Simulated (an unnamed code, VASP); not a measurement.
## SiGe in VASP and in the unnamed code

```
Si Ge
1.0
     3.90060    0.00000    0.00000
    -1.95030    3.37802    0.00000
     0.00000    0.00000    6.44339
Si Ge
2 2
Direct
  0.66667 0.33333 0.87455
  0.33333 0.66667 0.37455
  0.66667 0.33333 0.50045
  0.33333 0.66667 0.00045
```

Alike in both runs: functional PBEsol; k mesh 12 × 12 × 6; occupations gaussian, width 0.02 eV; no spin polarisation.

The unnamed code relaxed the structure, and its values are those at the end. VASP's run is a single point on that final structure, the one shown.

|  | VASP | unnamed code |
| --- | --- | --- |
| version | VASP 6.6.1 | unnamed code |
| potentials or method | VASP PAW PBE potentials, release 64 (Si, Ge_d), cutoff 520 eV | scalar-relativistic, plane waves, PAW |
| valence electrons in the cell | 36 | 36 |

```csv
,VASP,unnamed code,unnamed code less VASP
gap on the k mesh at the Fermi level (eV),0.35,0.35,-0.001
least direct gap on the mesh (eV),0.41,0.40,-0.005
pressure (GPa),0.0,0.0,+0.03
```

VASP's potentials were made for PBE, not for PBEsol. With one functional, cell and mesh, what is left measures potentials, basis and numerics.

How long it took:

- unnamed code: 30 s of wall time on 2 threads of an Arm Neoverse V1, started by `dft run input.yaml --threads 2 --pin off --max-ram 5120MiB --backend cpu --events-out ev --progress --plain --runs-dir out`.

Each time is that of a single run on a host shared with other jobs, which can slow it. The unnamed code's time covers its whole relaxation, of 4 steps. The unnamed code was a development build. These times show the scale of the cost.
